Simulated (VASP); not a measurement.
# CmGe2 (P6/mmm) in VASP: single point with PBE+U

Aim: the single point of CmGe2 with PBE+U.

All numbers are computed with VASP 6.6.1; they aren't measurements. Logs are shortened: lines on timing, memory, paths and dates and some standing lists are left out, and cuts for length are marked.

## Step 1: The cell of the first run

The structure is hexagonal, space group P6/mmm (No. 191). The conventional cell has a = 4.231 Å, b = 4.231 Å, c = 4.581 Å, α = 90.00°, β = 90.00°, γ = 120.00°. Cm (site symmetry 6/mmm) has 12 Ge at 3.35 Å and 6 Cm at 4.23 Å within 4.4 Å. Ge (site symmetry -6m2) has 3 Ge at 2.44 Å within 3.2 Å.

## Step 2: Single point, PBE+U, collinear spin

INCAR reads:

```
SYSTEM = CmGe2
ALGO     = Fast           ! electronic algorithm
EDIFF    = 1E-6           ! SCF threshold, eV
ENCUT    = 520            ! plane-wave cutoff, eV
GGA      = PE             ! functional
ISIF     = 2              ! what is computed and relaxed
ISMEAR   = 0              ! smearing method
ISPIN    = 2              ! spin polarisation
LASPH    = .TRUE.         ! aspherical terms in the spheres
LCHARG   = .FALSE.        ! write CHGCAR
LDAU     = .TRUE.         ! DFT+U
LDAUJ    = 0 0          
LDAUL    = 3 -1           ! shell
LDAUPRINT= 1            
LDAUTYPE = 2            
LDAUU    = 4 0            ! U, eV
LMAXMIX  = 6              ! l up to which the mixer works
LORBIT   = 11             ! projections on sites
LREAL    = .FALSE.        ! projectors in reciprocal space
LWAVE    = .FALSE.        ! write WAVECAR
MAGMOM   = 7 0 0          ! initial moments
NBANDS   = 34             ! bands
NELM     = 150            ! most SCF steps
PREC     = Accurate       ! precision mode
SIGMA    = 0.05           ! smearing width, eV
```

KPOINTS reads:

```
k-points
0
G
  6 6 4
  0 0 0
```

POSCAR reads:

```
CmGe2
1.0
    4.2305834646      0.0000000000      0.0000000000
   -2.1152917323      3.6637927532      0.0000000000
    0.0000000000      0.0000000000      4.5807152809
Cm Ge
1 2
Direct
    0.0000000000      0.0000000000      0.0000000000
    0.3333333333      0.6666666667      0.5000000000
    0.6666666667      0.3333333333      0.5000000000
```

Potentials or basis: VASP PAW PBE potentials, release 64 (Cm, Ge_d).

Launch:

```
$ cat potpaw_PBE.64/Cm/POTCAR potpaw_PBE.64/Ge_d/POTCAR > POTCAR
$ mpirun -np 1 vasp_std > vasp.out
```

OUTCAR:

```text
SYSTEM = CmGe2
   EDIFF = 1E-6
   ENCUT = 520
   GGA = PE
   ISIF = 2
   ISMEAR = 0
   ISPIN = 2
   LASPH = .TRUE.
   LORBIT = 11
   LREAL = .FALSE.
   NELM = 150
   PREC = Accurate

 ion  position               nearest neighbor table
   1  0.000  0.000  0.000-
   2  0.333  0.667  0.500-   3 2.44   3 2.44   3 2.44
   3  0.667  0.333  0.500-   2 2.44   2 2.44   2 2.44

  LATTYP: Found a hexagonal cell.
 ALAT       =     4.2305834646
 C/A-ratio  =     1.0827620633

  Lattice vectors:

 A1 = (   4.2305834646,   0.0000000000,   0.0000000000)
 A2 = (  -2.1152917323,   3.6637927532,   0.0000000000)
 A3 = (   0.0000000000,   0.0000000000,   4.5807152809)

Analysis of symmetry for initial positions (statically):
=====================================================================
 Subroutine PRICEL returns:
 Original cell was already a primitive cell.

 Routine SETGRP: Setting up the symmetry group for a
 hexagonal supercell.

 Subroutine GETGRP returns: Found 24 space group operations
 (whereof 24 operations were pure point group operations)
 out of a pool of 24 trial point group operations.

The static configuration has the point symmetry D_6h.

Analysis of symmetry for dynamics (positions and initial velocities):
=====================================================================
 Subroutine PRICEL returns:
 Original cell was already a primitive cell.

 Routine SETGRP: Setting up the symmetry group for a
 hexagonal supercell.

 Subroutine GETGRP returns: Found 24 space group operations
 (whereof 24 operations were pure point group operations)
 out of a pool of 24 trial point group operations.

The dynamic configuration has the point symmetry D_6h.

Analysis of structural, dynamic, and magnetic symmetry:
=====================================================================
 Subroutine PRICEL returns:
 Original cell was already a primitive cell.

 Routine SETGRP: Setting up the symmetry group for a
 hexagonal supercell.

 Subroutine GETGRP returns: Found 24 space group operations
 (whereof 24 operations were pure point group operations)
 out of a pool of 24 trial point group operations.

The overall configuration has the point symmetry D_6h.

 Subroutine INISYM returns: Found 24 space group operations
 (whereof 24 operations are pure point group operations),
 and found     1 'primitive' translations

----------------------------------------------------------------------------------------

                                     Primitive cell

  volume of cell :      71.0010

  direct lattice vectors                    reciprocal lattice vectors
     4.230583465  0.000000000  0.000000000     0.236374015  0.136470601  0.000000000
[... 127 lines left out ...]

atom =   1  type =  1  l = 3

 onsite density matrix

spin component  1

  0.9913  0.0000  0.0000  0.0000  0.0000 -0.0000  0.0000
  0.0000  0.9906  0.0000  0.0000  0.0000 -0.0000 -0.0000
  0.0000  0.0000  0.9897 -0.0000 -0.0000 -0.0000 -0.0000
  0.0000  0.0000 -0.0000  0.9908  0.0000  0.0000  0.0000
  0.0000  0.0000 -0.0000  0.0000  0.9897 -0.0000  0.0000
 -0.0000 -0.0000 -0.0000  0.0000 -0.0000  0.9906  0.0000
  0.0000 -0.0000 -0.0000  0.0000  0.0000  0.0000  0.9897

spin component  2

  0.0125 -0.0000  0.0000 -0.0000 -0.0000 -0.0000 -0.0000
 -0.0000  0.0139 -0.0000  0.0000  0.0000 -0.0000 -0.0000
  0.0000 -0.0000  0.0060 -0.0000  0.0000 -0.0000  0.0000
 -0.0000  0.0000 -0.0000  0.0061 -0.0000  0.0000  0.0000
 -0.0000  0.0000  0.0000 -0.0000  0.0060 -0.0000  0.0000
 -0.0000 -0.0000 -0.0000  0.0000 -0.0000  0.0139  0.0000
 -0.0000 -0.0000  0.0000  0.0000  0.0000  0.0000  0.0018

 occupancies and eigenvectors

  o =  0.0018  v =  0.0000  0.0000  0.0000  0.0000  0.0000  0.0000  0.0000 -0.0000  0.0000  0.0000 -0.0000  0.0000  0.0000 -1.0000      0.0000  0.0000  0.0000  0.0000  0.0000  0.0000  0.0000  0.0000  0.0000  0.0000  0.0000  0.0000  0.0000  0.0000
  o =  0.0060  v =  0.0000  0.0000  0.0000  0.0000  0.0000  0.0000  0.0000 -0.0000  0.0000  0.0000 -0.0000 -1.0000 -0.0000 -0.0000      0.0000  0.0000  0.0000  0.0000  0.0000  0.0000  0.0000  0.0000  0.0000  0.0000  0.0000  0.0000  0.0000  0.0000
  o =  0.0060  v =  0.0000  0.0000  0.0000  0.0000  0.0000  0.0000  0.0000 -0.0000  0.0000  1.0000  0.0000  0.0000  0.0000  0.0000      0.0000  0.0000  0.0000  0.0000  0.0000  0.0000  0.0000  0.0000  0.0000  0.0000  0.0000  0.0000  0.0000  0.0000
  o =  0.0061  v =  0.0000  0.0000  0.0000  0.0000  0.0000  0.0000  0.0000  0.0000 -0.0000 -0.0000  1.0000 -0.0000 -0.0000 -0.0000      0.0000  0.0000  0.0000  0.0000  0.0000  0.0000  0.0000  0.0000  0.0000  0.0000  0.0000  0.0000  0.0000  0.0000
  o =  0.0125  v =  0.0000  0.0000  0.0000  0.0000  0.0000  0.0000  0.0000  1.0000  0.0000  0.0000  0.0000 -0.0000  0.0000 -0.0000      0.0000  0.0000  0.0000  0.0000  0.0000  0.0000  0.0000  0.0000  0.0000  0.0000  0.0000  0.0000  0.0000  0.0000
  o =  0.0139  v =  0.0000  0.0000  0.0000  0.0000  0.0000  0.0000  0.0000  0.0000 -0.0270  0.0000 -0.0000  0.0000 -0.9996 -0.0000      0.0000  0.0000  0.0000  0.0000  0.0000  0.0000  0.0000  0.0000  0.0000  0.0000  0.0000  0.0000  0.0000  0.0000
  o =  0.0139  v =  0.0000  0.0000  0.0000  0.0000  0.0000  0.0000  0.0000 -0.0000 -0.9996  0.0000  0.0000 -0.0000  0.0270 -0.0000      0.0000  0.0000  0.0000  0.0000  0.0000  0.0000  0.0000  0.0000  0.0000  0.0000  0.0000  0.0000  0.0000  0.0000
  o =  0.9897  v =  0.0000  0.0000 -0.0000 -0.0000  0.0000 -0.0000 -1.0000  0.0000  0.0000  0.0000  0.0000  0.0000  0.0000  0.0000      0.0000  0.0000  0.0000  0.0000  0.0000  0.0000  0.0000  0.0000  0.0000  0.0000  0.0000  0.0000  0.0000  0.0000
  o =  0.9897  v = -0.0000 -0.0000  0.0000  0.0000  1.0000 -0.0000  0.0000  0.0000  0.0000  0.0000  0.0000  0.0000  0.0000  0.0000      0.0000  0.0000  0.0000  0.0000  0.0000  0.0000  0.0000  0.0000  0.0000  0.0000  0.0000  0.0000  0.0000  0.0000
  o =  0.9897  v = -0.0000  0.0000  1.0000  0.0000 -0.0000  0.0000 -0.0000  0.0000  0.0000  0.0000  0.0000  0.0000  0.0000  0.0000      0.0000  0.0000  0.0000  0.0000  0.0000  0.0000  0.0000  0.0000  0.0000  0.0000  0.0000  0.0000  0.0000  0.0000
  o =  0.9906  v = -0.0000  0.9135 -0.0000  0.0000  0.0000 -0.4069  0.0000  0.0000  0.0000  0.0000  0.0000  0.0000  0.0000  0.0000      0.0000  0.0000  0.0000  0.0000  0.0000  0.0000  0.0000  0.0000  0.0000  0.0000  0.0000  0.0000  0.0000  0.0000
  o =  0.9906  v =  0.0000  0.4069 -0.0000 -0.0000  0.0000  0.9135 -0.0000  0.0000  0.0000  0.0000  0.0000  0.0000  0.0000  0.0000      0.0000  0.0000  0.0000  0.0000  0.0000  0.0000  0.0000  0.0000  0.0000  0.0000  0.0000  0.0000  0.0000  0.0000
  o =  0.9908  v = -0.0000 -0.0000  0.0000 -1.0000  0.0000 -0.0000  0.0000  0.0000  0.0000  0.0000  0.0000  0.0000  0.0000  0.0000      0.0000  0.0000  0.0000  0.0000  0.0000  0.0000  0.0000  0.0000  0.0000  0.0000  0.0000  0.0000  0.0000  0.0000
  o =  0.9913  v =  1.0000  0.0000  0.0000 -0.0000  0.0000 -0.0000  0.0000  0.0000  0.0000  0.0000  0.0000  0.0000  0.0000  0.0000      0.0000  0.0000  0.0000  0.0000  0.0000  0.0000  0.0000  0.0000  0.0000  0.0000  0.0000  0.0000  0.0000  0.0000

 number of electron      45.9999977 magnetization       7.1305385

 Free energy of the ion-electron system (eV)
  ---------------------------------------------------
  ext. energy  EPLUGINS =         0.00000000
  ---------------------------------------------------
  free energy    TOTEN  =       -27.17351781 eV

  energy without entropy =      -27.16838437  energy(sigma->0) =      -27.17095109

 E-fermi :   8.1298     XC(G=0): -10.8405

 val. band max:        8.1042883645   @ k =   0.0000   0.0000   0.5000
 cond. band min:       8.1404233970   @ k =   0.3333   0.1667   0.2500
 fundamental gap:      0.0361350325
 Fermi energy:         8.1298254690

 spin component 1

 k-point     1 :       0.0000    0.0000    0.0000
  band No.  band energies     occupation
      1     -44.9582      1.00000
      2     -16.9263      1.00000
      3     -16.9263      1.00000
      4     -16.8716      1.00000
      5     -16.8352      1.00000
      6     -16.8352      1.00000
[... 766 lines left out ...]
     33      13.1710      0.00000
     34      13.4374      0.00000
 Fermi energy:         8.1298254690

 spin component 2

 k-point     1 :       0.0000    0.0000    0.0000
  band No.  band energies     occupation
      1     -41.1365      1.00000
      2     -16.9283      1.00000
      3     -16.9283      1.00000
      4     -16.8812      1.00000
      5     -16.8430      1.00000
      6     -16.8430      1.00000
[... 766 lines left out ...]
     33      13.8935      0.00000
     34      14.0183      0.00000

------------------------ aborting loop because EDIFF is reached ----------------------------------------

  FORCE on cell =-STRESS in cart. coord.  units (eV):
  Direction    XX          YY          ZZ          XY          YZ          ZX
  --------------------------------------------------------------------------------------
  -------------------------------------------------------------------------------------
  Total        1.5968443      1.5968443     -3.5629734      0.0000000     -0.0000000      0.0000000
  in kB       36.0336869     36.0336869    -80.4004899      0.0000000     -0.0000000      0.0000000
  external PRESSURE =      -2.7777053 kB  Pullay stress =       0.0000000 kB

 VOLUME and BASIS-vectors are now :
 -----------------------------------------------------------------------------
  energy-cutoff  :      520.00
  volume of cell :       71.00
      direct lattice vectors                 reciprocal lattice vectors
     4.230583465  0.000000000  0.000000000     0.236374015  0.136470601  0.000000000
    -2.115291732  3.663792753  0.000000000     0.000000000  0.272941203  0.000000000
     0.000000000  0.000000000  4.580715281     0.000000000  0.000000000  0.218306517

 POSITION                                       TOTAL-FORCE (eV/Angst)
 -----------------------------------------------------------------------------------
      0.00000      0.00000      0.00000        -0.000000      0.000000      0.000000
     -0.00000      2.44253      2.29036        -0.000000      0.000000      0.000000
      2.11529      1.22126      2.29036         0.000000     -0.000000      0.000000
 -----------------------------------------------------------------------------------
    total drift:                                0.000000      0.000000      0.000000

  FREE ENERGIE OF THE ION-ELECTRON SYSTEM (eV)
  ---------------------------------------------------
  free  energy   TOTEN  =       -27.1735178052 eV

  energy  without entropy=      -27.1683843688  energy(sigma->0) =      -27.17095109

 total charge

# of ion       s       p       d       f       tot
--------------------------------------------------
    1        2.146   6.191   0.688   6.977  16.002
    2        1.169   1.204  10.042   0.000  12.415
    3        1.169   1.204  10.042   0.000  12.415
--------------------------------------------------
tot          4.483   8.599  20.772   6.977  40.832

 magnetization (x)

# of ion       s       p       d       f       tot
--------------------------------------------------
    1        0.033  -0.123   0.155   6.859   6.924
    2        0.000  -0.036   0.002   0.000  -0.034
    3        0.000  -0.036   0.002   0.000  -0.034
--------------------------------------------------
tot          0.033  -0.195   0.160   6.859   6.856
```

Run time: 9.3 min. Hardware: 1 thread of AMD EPYC 7R43 (Zen 3), shared host; peak memory 0.26 GiB.

What came out:

- Free energy: -27.1735 eV
- Pressure: -0.3 GPa
- Net moment: 7.13 μB per cell
- Site moments: Cm +6.92; Ge -0.03 μB
- Valence electrons inside the program's atomic spheres: Cm 16.00; Ge 12.41

Stress tensor (GPa, compression positive):
```
 3.60  0.00  0.00
 0.00  3.60  0.00
 0.00  0.00 -8.04
```

Eigenvalues of the final occupation matrices:
```tsv
site	spin	trace	eigenvalues
site 1 f	1	6.93	0.99 0.99 0.99 0.99 0.99 0.99 0.99
site 1 f	2	0.06	0.00 0.01 0.01 0.01 0.01 0.01 0.01
```

Caveat: the magnetic or orbital state may not be the lowest; the stress differs along the axes, from -8 to 4 GPa; spin-orbit coupling is left out, which moves the levels of the heavy elements; the U is typed as a test and isn't derived for this compound.
